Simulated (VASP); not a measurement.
# MgSn2N2 (R-3m) in VASP: notebook, part 2 of 2

VASP 6.6.1. Earlier steps stand in the parts before.

## (3) Single point, PBE

This run uses another cell than the first one, of 22.55 Å³/atom.

INCAR reads:

```
SYSTEM = MgSn2N2
ALGO     = Normal         ! electronic algorithm
EDIFF    = 1E-7           ! SCF threshold, eV
ENCUT    = 520            ! plane-wave cutoff, eV
GGA      = PE             ! functional
ISIF     = 2              ! what is computed and relaxed
ISMEAR   = 0              ! smearing method
LASPH    = .TRUE.         ! aspherical terms in the spheres
LCHARG   = .FALSE.        ! write CHGCAR
LREAL    = .FALSE.        ! projectors in reciprocal space
LWAVE    = .FALSE.        ! write WAVECAR
NBANDS   = 28             ! bands
NELM     = 80             ! most SCF steps
PREC     = Accurate       ! precision mode
SIGMA    = 0.1            ! smearing width, eV
```

KPOINTS reads:

```
k-points
0
G
  6 6 6
  0 0 0
```

POSCAR reads:

```
MgSn2N2
1.0
    2.6377034100      1.5228787700      4.6790099500
   -2.6377034100      1.5228787700      4.6790099500
    0.0000000000     -3.0457575400      4.6790099500
Mg Sn N
1 2 2
Direct
    0.0000000000      0.0000000000      0.0000000000
    0.3224968900      0.3224968900      0.3224968900
    0.6775031100      0.6775031100      0.6775031100
    0.1593553100      0.1593553100      0.1593553100
    0.8406446900      0.8406446900      0.8406446900
```

Potentials or basis: VASP PAW PBE potentials, release 64 (Mg, Sn_d, N).

Launch:

```console
> cat potpaw_PBE.64/Mg/POTCAR potpaw_PBE.64/Sn_d/POTCAR potpaw_PBE.64/N/POTCAR > POTCAR
> mpirun -np 1 vasp_std > vasp.out
```

OUTCAR:

```text
SYSTEM = MgSn2N2
   EDIFF = 1E-7
   ENCUT = 520
   GGA = PE
   ISIF = 2
   ISMEAR = 0
   LASPH = .TRUE.
   LREAL = .FALSE.
   NELM = 80
   PREC = Accurate

 ion  position               nearest neighbor table
   1  0.000  0.000  0.000-   4 2.24   5 2.24   3 3.05   2 3.05   3 3.05   3 3.05   2 3.05   2 3.05

   2  0.322  0.322  0.322-   4 2.29   1 3.05   1 3.05   1 3.05   3 3.06   3 3.06   3 3.06
   3  0.678  0.678  0.678-   5 2.29   1 3.05   1 3.05   1 3.05   2 3.06   2 3.06   2 3.06
   4  0.159  0.159  0.159-   1 2.24   2 2.29
   5  0.841  0.841  0.841-   1 2.24   3 2.29

  LATTYP: Found a trigonal (rhomboedric) cell.
 ALAT       =     5.5829896238
 COS(alpha) =     0.5535752379

  Lattice vectors:

 A1 = (   2.6377034100,   1.5228787700,   4.6790099500)
 A2 = (  -2.6377034100,   1.5228787700,   4.6790099500)
 A3 = (   0.0000000000,  -3.0457575400,   4.6790099500)

Analysis of symmetry for initial positions (statically):
=====================================================================
 Subroutine PRICEL returns:
 Original cell was already a primitive cell.

[... 178 lines left out ...]
 val. band max:        3.4457634159   @ k =   0.5000   0.5000   0.0000
 cond. band min:       3.4572160936   @ k =   0.3333   0.1667   0.1667
 fundamental gap:      0.0114526777
 Fermi energy:         3.4530456991

 k-point     1 :       0.0000    0.0000    0.0000
  band No.  band energies     occupation
      1     -17.8792      2.00000
      2     -17.8792      2.00000
      3     -17.8348      2.00000
      4     -17.8025      2.00000
      5     -17.8025      2.00000
      6     -17.7449      2.00000
[... 733 lines left out ...]
     27       9.4708      0.00000
     28      10.5836      0.00000

 [... further k-points ...]

------------------------ aborting loop because EDIFF is reached ----------------------------------------

  FORCE on cell =-STRESS in cart. coord.  units (eV):
  Direction    XX          YY          ZZ          XY          YZ          ZX
  --------------------------------------------------------------------------------------
  -------------------------------------------------------------------------------------
  Total        0.7686314      0.7686314    -15.2522872      0.0000000      0.0000000      0.0000000
  in kB       10.9202405     10.9202405   -216.6950773      0.0000000      0.0000000      0.0000000
  external PRESSURE =     -64.9515321 kB  Pullay stress =       0.0000000 kB

 VOLUME and BASIS-vectors are now :
 -----------------------------------------------------------------------------
  energy-cutoff  :      520.00
  volume of cell :      112.77
      direct lattice vectors                 reciprocal lattice vectors
     2.637703410  1.522878770  4.679009950     0.189558841  0.109441848  0.071240142
    -2.637703410  1.522878770  4.679009950    -0.189558841  0.109441848  0.071240142
     0.000000000 -3.045757540  4.679009950     0.000000000 -0.218883696  0.071240142

 POSITION                                       TOTAL-FORCE (eV/Angst)
 -----------------------------------------------------------------------------------
      0.00000      0.00000      0.00000         0.000000      0.000000     -0.000000
      0.00000      0.00000      4.52690         0.000000     -0.000000     -2.029545
      0.00000      0.00000      9.51013         0.000000      0.000000      2.029545
      0.00000      0.00000      2.23688         0.000000     -0.000000      0.201156
      0.00000      0.00000     11.80015         0.000000     -0.000000     -0.201156
 -----------------------------------------------------------------------------------
    total drift:                                0.000000     -0.000000      0.000000

  FREE ENERGIE OF THE ION-ELECTRON SYSTEM (eV)
  ---------------------------------------------------
  free  energy   TOTEN  =       -19.5490686155 eV

  energy  without entropy=      -19.5244562917  energy(sigma->0) =      -19.53676245
```

Wall time 80 s (1 thread of Intel Xeon 6975P-C (Granite Rapids), shared host); peak memory 0.31 GiB.

What came out:

```
Free energy            : -19.5491 eV
Pressure               : -6.5 GPa
Largest force          : 2.030 eV/Å
Band gap on the k mesh : zero (bands 20 and 21 overlap by 0.19 eV)
```

Forces in eV/Å, atoms in the order of the input:
```
Mg   0.000  0.000  0.000
Sn   0.000  0.000 -2.030
Sn   0.000  0.000  2.030
N    0.000  0.000  0.201
N    0.000  0.000 -0.201
```

Levels at points of the mesh, in eV from the Fermi level:
| k point | band 18 | band 19 | band 20 | band 21 | band 22 | band 23 |
| --- | --- | --- | --- | --- | --- | --- |
| (0.00, 0.00, 0.00) | -1.78 | -0.35 | -0.35 | -0.17 | -0.17 | 1.01 |
| (0.50, 0.00, 0.00) | -1.62 | -0.74 | -0.48 | 0.39 | 0.85 | 3.53 |
| (0.50, 0.50, 0.00) | -1.30 | -0.14 | -0.09 | -0.01 | 0.40 | 3.19 |
| (0.50, 0.50, 0.50) | -1.67 | -1.51 | -1.09 | 0.61 | 0.61 | 1.45 |

Caveat: the stress differs along the axes, from -22 to 1 GPa; semilocal functionals underestimate gaps, and a narrow one can read as zero; spin-orbit coupling is left out, which moves the levels of the heavy elements; forces of over 1 eV/Å act on the atoms, so gaps and moduli don't describe the material at rest.

## (4) Relaxation of cell and atoms, PBE

This run uses another cell than the first one, of 22.55 Å³/atom.

INCAR reads:

```
PREC = Accurate ; ENCUT = 600
EDIFF = 1E-6 ; ISMEAR = 0
SIGMA = 0.1 ; LREAL = False
LASPH = True ; NELM = 100
ALGO = Normal ; ISIF = 3
LWAVE = False ; LCHARG = False
GGA = PE ; IBRION = 2
NSW = 90 ; EDIFFG = -0.04
```

KPOINTS reads:

```
Automatic mesh
0
Gamma
  6 6 6
```

POSCAR is that of step 3.

Launch:

```console
> cat potpaw_PBE.64/Mg/POTCAR potpaw_PBE.64/Sn_d/POTCAR potpaw_PBE.64/N/POTCAR > POTCAR
> mpirun -np 1 vasp_std > vasp.out
```

Wall time 36 min (1 thread of Intel Xeon 6975P-C (Granite Rapids), shared host); peak memory 0.42 GiB.

The run converged. Its results:

```
Free energy                           : -21.6707 eV
Relaxed volume                        : 26.50 Å³/atom
Relaxed cell                          : a = 5.259 Å, b = 5.259 Å, c = 5.259 Å, α = 74.80°, β = 74.80°, γ = 74.80°
Space group after relaxing (to 0.1 Å) : R-3m (No. 166)
Energy gained by relaxing             : 423.8 meV/atom
Ionic steps                           : 44
Pressure after relaxing               : 0.0 GPa
Largest force after relaxing          : 0.036 eV/Å
Band gap on the k mesh                : 0.74 eV (least direct gap 0.95 eV)
```

Forces in eV/Å, atoms in the order of the input:
```
Mg   0.000  0.000  0.000
Sn   0.000  0.000 -0.008
Sn   0.000  0.000  0.008
N    0.000  0.000 -0.036
N    0.000  0.000  0.036
```

Step by step:
```csv
step,energy change (eV),largest force (eV/Å),pressure (GPa),volume (Å³)
1,0.0000,2.0294,-6.51,112.77
3,-1.2349,1.1551,3.48,101.79
5,-1.4983,0.3024,3.33,106.55
7,-1.7032,1.2560,1.34,119.47
9,-1.9274,1.2704,1.63,147.11
11,-1.9719,0.2555,0.38,145.89
13,-1.9786,0.3016,0.54,149.39
15,-1.9821,0.2336,0.01,150.98
17,-1.9848,0.1139,-0.17,152.20
19,-1.9898,0.3123,0.14,152.17
21,-1.9910,0.4782,0.41,152.14
23,-1.9919,0.4738,0.40,152.17
25,-1.9961,0.4546,0.37,152.31
27,-2.0097,0.3893,0.27,152.84
29,-2.0264,0.3746,-0.33,153.81
31,-2.0402,0.2724,-0.91,153.56
33,-2.0646,0.2858,-0.80,149.78
35,-2.0849,0.1743,0.35,132.37
37,-2.1023,0.1095,-0.15,138.45
39,-2.1063,0.2422,-0.66,137.89
41,-2.1169,0.0678,-0.30,134.58
43,-2.1182,0.1490,-0.14,133.07
44,-2.1192,0.0362,-0.04,132.50
```

Final structure:
```yaml
crystal:
  lattice:
    - [3.19424, 1.84419, 3.74886]
    - [-3.19424, 1.84419, 3.74886]
    - [0.00000, -3.68839, 3.74886]
  atoms:
    - { symbol: Mg, position: [0.00000, 0.00000, 0.00000] }
    - { symbol: Sn, position: [0.34276, 0.34276, 0.34276] }
    - { symbol: Sn, position: [0.65724, 0.65724, 0.65724] }
    - { symbol: N, position: [0.17220, 0.17220, 0.17220] }
    - { symbol: N, position: [0.82780, 0.82780, 0.82780] }
```

Levels at points of the mesh, in eV from the valence-band top:
```
           k point  band 17  band 18  band 19  band 20  band 21  band 22  band 23  band 24
(0.00, 0.00, 0.00)    -1.37    -0.22    -0.04    -0.04     1.61     1.61     1.77     1.77
(0.50, 0.00, 0.00)    -0.81    -0.65    -0.53    -0.29     0.74     1.93     3.22     3.73
(0.50, 0.50, 0.00)    -0.95    -0.58    -0.28    -0.06     1.71     2.11     2.60     4.15
(0.50, 0.50, 0.50)    -1.39    -1.38    -1.38    -0.47     1.94     1.94     3.80     3.80
```

Caveat: the volume moved by over 15 % at a fixed basis, so the end points are rough; semilocal functionals underestimate gaps, and a narrow one can read as zero; spin-orbit coupling is left out, which moves the levels of the heavy elements. A k mesh can miss the band edges.

## (5) Single point, PBE

This run uses another cell than the first one, of 18.13 Å³/atom.

INCAR reads:

```
SYSTEM = MgSn2N2
PREC = Accurate
ENCUT = 520
EDIFF = 1E-7
ISMEAR = 0
SIGMA = 0.02
LREAL = .False.
LASPH = .True.
NELM = 60
ALGO = Normal
ISIF = 2
LWAVE = .False.
LCHARG = .True.
GGA = PE
LELF = .True.
LVHAR = .True.
NBANDS = 28
```

KPOINTS reads:

```
Automatic mesh
0
Gamma
  12 12 12
  0 0 0
```

POSCAR reads:

```
MgSn2N2
1.0
    2.0903321939      1.2068538549      5.9873722979
   -2.0903321939      1.2068538549      5.9873722979
    0.0000000000     -2.4137077097      5.9873722979
Mg Sn N
1 2 2
Direct
    0.0000000000      0.0000000000      0.0000000000
    0.2328316356      0.2328316356      0.2328316356
    0.7671683644      0.7671683644      0.7671683644
    0.1134947683      0.1134947683      0.1134947683
    0.8865052317      0.8865052317      0.8865052317
```

Potentials or basis: VASP PAW PBE potentials, release 64 (Mg, Sn_d, N).

Launch:

```console
> cat potpaw_PBE.64/Mg/POTCAR potpaw_PBE.64/Sn_d/POTCAR potpaw_PBE.64/N/POTCAR > POTCAR
> mpirun -np 1 vasp_std > vasp.out
```

OUTCAR:

```text
SYSTEM = MgSn2N2
   PREC = Accurate
   ENCUT = 520
   EDIFF = 1E-7
   ISMEAR = 0
   LREAL = .False.
   LASPH = .True.
   NELM = 60
   ISIF = 2
   GGA = PE

 ion  position               nearest neighbor table
   1  0.000  0.000  0.000-   4 2.04   5 2.04   3 3.01   3 3.01   2 3.01   2 3.01   3 3.01   2 3.01

   2  0.233  0.233  0.233-   4 2.14   5 2.42   5 2.42   5 2.42   1 3.01   1 3.01   1 3.01   3 3.39
                             3 3.39   3 3.39
   3  0.767  0.767  0.767-   5 2.14   4 2.42   4 2.42   4 2.42   1 3.01   1 3.01   1 3.01   2 3.39
                             2 3.39   2 3.39
   4  0.113  0.113  0.113-   1 2.04   2 2.14   3 2.42   3 2.42   3 2.42
[... 951 lines left out ...]
  Total       -0.0396546     -0.0396546     -0.0408808      0.0000000     -0.0000000      0.0000000
  in kB       -0.7010459     -0.7010459     -0.7227231      0.0000000     -0.0000000      0.0000000
  external PRESSURE =      -0.7082717 kB  Pullay stress =       0.0000000 kB

 VOLUME and BASIS-vectors are now :
 -----------------------------------------------------------------------------
  energy-cutoff  :      520.00
  volume of cell :       90.63
      direct lattice vectors                 reciprocal lattice vectors
     2.090332194  1.206853855  5.987372298     0.239196431  0.138100124  0.055672725
    -2.090332194  1.206853855  5.987372298    -0.239196431  0.138100124  0.055672725
     0.000000000 -2.413707710  5.987372298     0.000000000 -0.276200247  0.055672725

 POSITION                                       TOTAL-FORCE (eV/Angst)
 -----------------------------------------------------------------------------------
      0.00000      0.00000      0.00000         0.000000     -0.000000     -0.000000
      0.00000      0.00000      4.18215        -0.000000      0.000000      0.025257
      0.00000      0.00000     13.77997        -0.000000     -0.000000     -0.025257
      0.00000      0.00000      2.03861        -0.000000     -0.000000     -0.005726
      0.00000      0.00000     15.92351        -0.000000      0.000000      0.005726
 -----------------------------------------------------------------------------------
    total drift:                                0.000000      0.000000     -0.000000

  FREE ENERGIE OF THE ION-ELECTRON SYSTEM (eV)
  ---------------------------------------------------
  free  energy   TOTEN  =       -24.6892345416 eV

  energy  without entropy=      -24.6892345416  energy(sigma->0) =      -24.68923454
```

stdout:

```text
POSCAR found type information on POSCAR MgSnN
 POSCAR found :  3 types and       5 ions
 scaLAPACK will be used
 LDA part: xc-table for (Slater+PW92), standard interpolation
 POSCAR, INCAR and KPOINTS ok, starting setup
 FFT: planning ... GRIDC
 FFT: planning ... GRID_SOFT
 FFT: planning ... GRID
 WAVECAR not read
 entering main loop
```

It took 9 min on 1 thread of Intel Xeon 6975P-C (Granite Rapids), shared host; peak memory 0.65 GiB.

Results:

| Property | Result |
| --- | --- |
| Free energy | -24.6892 eV |
| Pressure | -0.1 GPa |
| Largest force | 0.025 eV/Å |
| Band gap on the k mesh | 0.73 eV (least direct gap 0.82 eV) |

Forces in eV/Å, atoms in the order of the input:
```
Mg   0.000  0.000  0.000
Sn   0.000  0.000  0.025
Sn   0.000  0.000 -0.025
N    0.000  0.000 -0.006
N    0.000  0.000  0.006
```

Caveat: semilocal functionals underestimate gaps, and a narrow one can read as zero; spin-orbit coupling is left out, which moves the levels of the heavy elements.

## (6) Overview

| task | cell | k mesh | cutoff (eV) | smearing | gap on the mesh (eV) | pressure (GPa) | largest force (eV/Å) |
| --- | --- | --- | --- | --- | --- | --- | --- |
| single point | a = 6.463 Å, angles 37.8°, 5 atoms, atomic positions A | 6 × 6 × 6 | 520 | gaussian 0.1 eV | 0.75 | -0.2 | 0.05 |
| single point | a = 5.583 Å, angles 56.4°, 5 atoms, atomic positions B | 6 × 6 × 6 | 520 | gaussian 0.1 eV | none | -6.5 | 2.03 |
| relaxation of cell and atoms | relaxed from a = 5.583 Å, angles 56.4°, 5 atoms, atomic positions B | 6 × 6 × 6 | 600 | gaussian 0.1 eV | 0.74 | 0.0 | 0.04 |
| single point | a = 6.456 Å, angles 37.8°, 5 atoms, atomic positions C | 12 × 12 × 12 | 520 | gaussian 0.02 eV | 0.73 | -0.1 | 0.03 |

Alike in all rows: level PBE; potentials or basis VASP PAW PBE potentials, release 64 (Mg, Sn_d, N); no spin polarisation.

Caveats: semilocal functionals underestimate gaps, and a narrow one can read as zero; spin-orbit coupling is left out, which moves the levels of the heavy elements; the stress differs along the axes, from -22 to 1 GPa (at least some runs); forces of over 1 eV/Å act on the atoms, so gaps and moduli don't describe the material at rest (at least some runs); the volume moved by over 15 % at a fixed basis, so the end points are rough (at least some runs).

Absolute energies hang on the potentials; compare differences alone.
